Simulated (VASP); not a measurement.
# Co (P6_3/mmc) in VASP: single point with PBE+D3(BJ)

Aim: the single point of Co with PBE+D3(BJ).

All numbers are computed with VASP 6.6.1; they aren't measurements. Logs are shortened: lines on timing, memory, paths and dates and some standing lists are left out, and cuts for length are marked.

### 1 The cell of the first run

The structure is hexagonal, space group P6_3/mmc (No. 194). The conventional cell has a = 2.469 Å, b = 2.469 Å, c = 3.992 Å, α = 90.00°, β = 90.00°, γ = 120.00°. Co (site symmetry -6m2) has 12 Co at 2.45 to 2.47 Å within 3.2 Å.

### 2 Single point, PBE+D3(BJ), collinear spin, ferromagnetic start

The input, INCAR:

```
SYSTEM = Co
PREC = Accurate
ENCUT = 600
EDIFF = 1E-6
ISMEAR = 0
SIGMA = 0.1
LREAL = .FALSE.
LASPH = .TRUE.
NELM = 200
ALGO = Normal
ISIF = 2
LWAVE = .FALSE.
LCHARG = .TRUE.
ISPIN = 2
MAGMOM = 1.74 1.74
LORBIT = 11
LMAXMIX = 4
GGA = PE
IVDW = 12
LELF = .TRUE.
LVHAR = .TRUE.
NBANDS = 20
GGA_COMPAT = .FALSE.
```

The input, KPOINTS:

```
regular mesh
0
G
  21 21 10
  0 0 0
```

The input, POSCAR:

```
Co
1.0
    2.4689124041      0.0000000000      0.0000000000
   -1.2344562020      2.1381408616      0.0000000000
    0.0000000000      0.0000000000      3.9917575038
Co
2
Direct
    0.3333333333      0.6666666667      0.2500000000
    0.6666666667      0.3333333333      0.7500000000
```

Potentials or basis: VASP PAW PBE potentials, release 64 (Co).

Started as:

```bash
$ cat potpaw_PBE.64/Co/POTCAR > POTCAR
$ mpirun -np 1 vasp_std > vasp.out
```

OUTCAR:

```text
SYSTEM = Co
   PREC = Accurate
   ENCUT = 600
   EDIFF = 1E-6
   ISMEAR = 0
   LREAL = .FALSE.
   LASPH = .TRUE.
   NELM = 200
   ISIF = 2
   ISPIN = 2
   LORBIT = 11
   GGA = PE
   IVDW = 12
 IVDW          = 12

 ion  position               nearest neighbor table
   1  0.333  0.667  0.250-   2 2.45   2 2.45   2 2.45   2 2.45   2 2.45   2 2.45
   2  0.667  0.333  0.750-   1 2.45   1 2.45   1 2.45   1 2.45   1 2.45   1 2.45

  LATTYP: Found a hexagonal cell.
 ALAT       =     2.4689124041
 C/A-ratio  =     1.6168080719

  Lattice vectors:

 A1 = (   2.4689124041,   0.0000000000,   0.0000000000)
 A2 = (  -1.2344562020,   2.1381408616,   0.0000000000)
 A3 = (   0.0000000000,   0.0000000000,   3.9917575038)

Analysis of symmetry for initial positions (statically):
=====================================================================
 Subroutine PRICEL returns:
 Original cell was already a primitive cell.

 Routine SETGRP: Setting up the symmetry group for a
 hexagonal supercell.

 Subroutine GETGRP returns: Found 24 space group operations
 (whereof 12 operations were pure point group operations)
 out of a pool of 24 trial point group operations.

The static configuration has the point symmetry D_3d.
 The point group associated with its full space group is D_6h.

Analysis of symmetry for dynamics (positions and initial velocities):
=====================================================================
 Subroutine PRICEL returns:
 Original cell was already a primitive cell.

 Routine SETGRP: Setting up the symmetry group for a
 hexagonal supercell.

 Subroutine GETGRP returns: Found 24 space group operations
 (whereof 12 operations were pure point group operations)
 out of a pool of 24 trial point group operations.

The dynamic configuration has the point symmetry D_3d.
 The point group associated with its full space group is D_6h.

Analysis of structural, dynamic, and magnetic symmetry:
=====================================================================
 Subroutine PRICEL returns:
 Original cell was already a primitive cell.

 Routine SETGRP: Setting up the symmetry group for a
 hexagonal supercell.

 Subroutine GETGRP returns: Found 24 space group operations
 (whereof 12 operations were pure point group operations)
 out of a pool of 24 trial point group operations.

The overall configuration has the point symmetry D_3d.
 The point group associated with its full space group is D_6h.

 Subroutine INISYM returns: Found 24 space group operations
 (whereof 12 operations are pure point group operations),
 and found     1 'primitive' translations

[... 118 lines left out ...]
   LORBIT       =     11    0 simple, 1 ext, 2 COOP (PROOUT), +10 PAW based schemes
   GGA     = PE    functional components
   LHFCALC =     F    Hartree Fock is set to
   AEXX    =    0.0000 exact exchange contribution
   IVDW    =    12    specifies the selected vdW correction
   LEPSILON=     F    determine dielectric tensor
   LRPA    =     F    only Hartree local field effects (RPA)
 spin polarized calculation
 Gauss-broadening in eV      SIGMA  =   0.10
  energy-cutoff  :      600.00
  volume of cell :       21.07
 maximum number of plane-waves:       732
 NGX is ok and might be reduce to    20

 number of electron      17.9999997 magnetization       3.1435576

 Free energy of the ion-electron system (eV)
  ---------------------------------------------------
  ext. energy  EPLUGINS =         0.00000000
  ---------------------------------------------------
  free energy    TOTEN  =       -14.06389346 eV

  energy without entropy =      -14.05509100  energy(sigma->0) =      -14.05949223

 E-fermi :  10.6684     XC(G=0): -13.5774

 val. band max:       10.6662452437   @ k =   0.0952  -0.0000   0.2000
 cond. band min:      10.6695192907   @ k =   0.1905   0.1429   0.2000
 fundamental gap:      0.0032740469
 Fermi energy:        10.6684345089

 spin component 1

 k-point     1 :       0.0000    0.0000    0.0000
  band No.  band energies     occupation
      1       1.5992      1.00000
      2       5.4162      1.00000
      3       8.0345      1.00000
      4       8.0547      1.00000
      5       8.0547      1.00000
      6       8.3825      1.00000
[... 541 lines left out ...]
     19      36.2027      0.00000
     20      37.3573      0.00000

 [... further k-points ...]

 spin component 2

 k-point     1 :       0.0000    0.0000    0.0000
  band No.  band energies     occupation
      1       1.5930      1.00000
      2       6.3357      1.00000
      3       9.6307      1.00000
      4       9.6533      1.00000
      5       9.6533      1.00000
      6      10.0350      1.00000
[... 541 lines left out ...]
     19      36.4071      0.00000
     20      37.7810      0.00000

 [... further k-points ...]

------------------------ aborting loop because EDIFF is reached ----------------------------------------

 Edisp (eV)   -0.85946

 E8    (eV) :    -0.3772

  FORCE on cell =-STRESS in cart. coord.  units (eV):
  Direction    XX          YY          ZZ          XY          YZ          ZX
  --------------------------------------------------------------------------------------
  -------------------------------------------------------------------------------------
  Total      -0.12963    -0.12963    -0.14693    -0.00000    -0.00000     0.00000
  in kB      -9.85617    -9.85617   -11.17161    -0.00000    -0.00000     0.00000
  external pressure =      -10.29 kB  Pullay stress =        0.00 kB

 VOLUME and BASIS-vectors are now :
 -----------------------------------------------------------------------------
  energy-cutoff  :      600.00
  volume of cell :       21.07
      direct lattice vectors                 reciprocal lattice vectors
     2.468912404  0.000000000  0.000000000     0.405036646  0.233848017  0.000000000
    -1.234456202  2.138140862  0.000000000     0.000000000  0.467696033  0.000000000
     0.000000000  0.000000000  3.991757504     0.000000000  0.000000000  0.250516220

 POSITION                                       TOTAL-FORCE (eV/Angst)
 -----------------------------------------------------------------------------------
     -0.00000      1.42543      0.99794         0.000000     -0.000000      0.000000
      1.23446      0.71271      2.99382        -0.000000      0.000000      0.000000
 -----------------------------------------------------------------------------------
    total drift:                                0.000000     -0.000000     -0.000000

  FREE ENERGIE OF THE ION-ELECTRON SYSTEM (eV)
  ---------------------------------------------------
  free  energy   TOTEN  =       -14.9233501798 eV

  energy  without entropy=      -14.9145477205  energy(sigma->0) =      -14.91894895

 total charge

# of ion       s       p       d       tot
------------------------------------------
    1        0.501   0.547   7.284   8.332
    2        0.501   0.547   7.284   8.332
--------------------------------------------------
tot          1.001   1.094  14.568  16.664

 magnetization (x)

# of ion       s       p       d       tot
------------------------------------------
    1       -0.016  -0.056   1.658   1.587
    2       -0.016  -0.056   1.658   1.587
--------------------------------------------------
tot         -0.031  -0.112   3.317   3.174
```

Run time: 4.5 min. Hardware: 1 thread of Oxide Virtual Turin-like, shared host; peak memory 0.29 GiB.

What came out:

```yaml
Free_energy: -14.9234 eV
Pressure: -1.0 GPa
Net_moment: 3.14 μB per cell
Site_moments: Co +1.59 μB
Valence_electrons_inside_the_program's_atomic_spheres: Co 8.33
Dispersion_energy_per_atom: -0.430 eV
```
